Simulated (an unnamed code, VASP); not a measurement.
**IrSe in VASP and in the unnamed code**

INCAR

```
ALGO = Normal
EDIFF = 1E-7
ENCUT = 520
GGA = PE
ISIF = 2
ISMEAR = 0
LASPH = T
LCHARG = T
LELF = T
LREAL = F
LVHAR = T
LWAVE = F
NBANDS = 14
NELM = 80
PREC = Accurate
SIGMA = 0.05
```

Contents of KPOINTS:

```
k-points
0
Gamma
  10 10 10
```

POSCAR

```
IrSe
1.0
    0.0417309748      2.7820649878      2.7820649878
    2.8237959626      0.0000000000      2.8237959626
    2.7820649878      2.7820649878      0.0417309748
Ir Se
1 1
Direct
    0.0000000000      0.0000000000      0.0000000000
    0.2500000000      0.2500000000      0.2500000000
```

Input for the unnamed code:

```yaml
crystal:
  lattice:
    - [0.0417309748, 2.7820649878, 2.7820649878]
    - [2.8237959626, 0.0, 2.8237959626]
    - [2.7820649878, 2.7820649878, 0.0417309748]
  atoms:
    - { symbol: Ir, position: [0.0, 0.0, 0.0] }
    - { symbol: Se, position: [0.25, 0.25, 0.25] }
basis:
  ecutwfc: 420
  ecutrho_ratio: 4
kpoints:
  mp_grid: { grid: [10, 10, 10] }
hamiltonian:
  xc: pbe
scf:
  occupations: { method: gaussian, width: 0.05 }
output:
  forces: true
  stress: true
  eigenvalues: true
```

Change from the starting cell: strain e5 = +0.03, atoms carried along.

Alike in both runs: task single point; functional PBE; k mesh 10 × 10 × 10; occupations gaussian, width 0.05 eV; no spin polarisation.

|  | VASP | unnamed code |
| --- | --- | --- |
| version | VASP 6.6.1 | unnamed code |
| potentials or method | VASP PAW PBE potentials, release 64 (Ir, Se), cutoff 520 eV | scalar-relativistic, plane waves, PAW |
| valence electrons in the cell | 15 | 33 |

The unnamed code gave:

```
gap on the k mesh at the Fermi level (eV)                     : none
pressure (GPa)                                                : 0.2
traceless stress, the component that is largest in VASP (GPa) : -1.67
rms of the force components (eV/Å)                            : 0.212
```

Estimate VASP's values.

gap on the k mesh at the Fermi level (eV): none; pressure (GPa): 0.5; traceless stress, the component that is largest in VASP (GPa): -1.74; rms of the force components (eV/Å): 0.221.

Atom by atom the forces differ by 0.009 eV/Å (rms over components). A gap of «none» marks a metal or a gap that the smearing closes. VASP's potentials hold 15 valence electrons a cell and the unnamed code's 33, so a difference there can come from the potentials and not from the codes.

Spin-orbit coupling is off throughout.

How long it took:

- unnamed code: 5.4 s of wall time on 2 threads of an Arm Neoverse V2, started by `dft run input.yaml --threads 2 --pin off --max-ram 2662MiB --backend cpu --events-out ev --progress --plain --runs-dir out`.

Each run was timed once on a host shared with other jobs, which can slow it. A run may also have computed things that aren't shown. The unnamed code was a development build.
